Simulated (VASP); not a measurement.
Here is a VASP 6.6.1 calculation.

The input INCAR:

```
SYSTEM = Ca4WF8
  ALGO = Normal
  EDIFF = 1E-6
  ENCUT = 520
  GGA = PE
  GGA_COMPAT = .FALSE.
  ISIF = 2
  ISMEAR = 0
  LASPH = .TRUE.
  LCHARG = .FALSE.
  LREAL = .FALSE.
  LWAVE = .FALSE.
  NBANDS = 67
  NELM = 120
  NELMDL = -8
  PREC = Accurate
  SIGMA = 0.02
```

KPOINTS

```
k-points
0
G
  2 2 1
  0 0 0
```

Contents of POSCAR:

```
Ca4WF8
1.0
    5.4066000000      0.0000000000      0.0000000000
    0.0000000000      5.4066000000      0.0000000000
    0.0000000000      0.0000000000     16.0549500000
Ca F W
4 8 1
Direct
    0.0000000000      0.0000000000      0.0622860862
    0.0028751896      0.5028751896      0.2107751192
    0.5118686420      0.0118686420      0.3584113311
    0.5000000000      0.5000000000      0.0622860862
    0.3253473532      0.8253473532      0.4625415215
    0.3356284911      0.3408902083      0.4124584007
    0.2474806718      0.2514339881      0.1314479335
    0.2391314320      0.7391314320      0.1209825630
    0.7514339881      0.7474806718      0.1314479335
    0.7547059150      0.2547059150      0.1308547208
    0.8501287316      0.3501287316      0.3353631123
    0.8408902083      0.8356284911      0.4124584007
    0.1063844190      0.6063844190      0.3936280088
```

Potentials or basis: VASP PAW PBE potentials, release 64 (Ca_sv, F, W_sv).

Launch:

```bash
$ cat potpaw_PBE.64/Ca_sv/POTCAR potpaw_PBE.64/F/POTCAR potpaw_PBE.64/W_sv/POTCAR > POTCAR
$ mpirun -np 1 vasp_std > vasp.out
```

Question: Predict the band gap on the k mesh.

Answer: 0.07 eV.

Question: Predict the largest force.

Answer: 0.643 eV/Å.

Forces in eV/Å, atoms in the order of the input:
```
Ca  -0.451  0.448 -0.099
Ca   0.020  0.020  0.061
Ca   0.040  0.040 -0.064
Ca   0.448 -0.451 -0.099
F    0.073  0.073  0.138
F    0.139 -0.157  0.024
F    0.020 -0.011  0.026
F    0.004  0.004  0.035
F   -0.011  0.020  0.026
F   -0.020 -0.020  0.023
F   -0.033 -0.033  0.014
F   -0.157  0.139  0.024
W   -0.073 -0.073 -0.108
```

Caveat: the k points lie up to 0.58 Å⁻¹ apart; there is no dipole correction, which matters where the two faces differ; spin-orbit coupling is left out, which moves the levels of the heavy elements.

Time and hardware: the PBE single point behind this (13 atoms in its input) took 8.4 min of wall time on one MPI rank of AMD EPYC 7R13. The host was shared with other jobs.
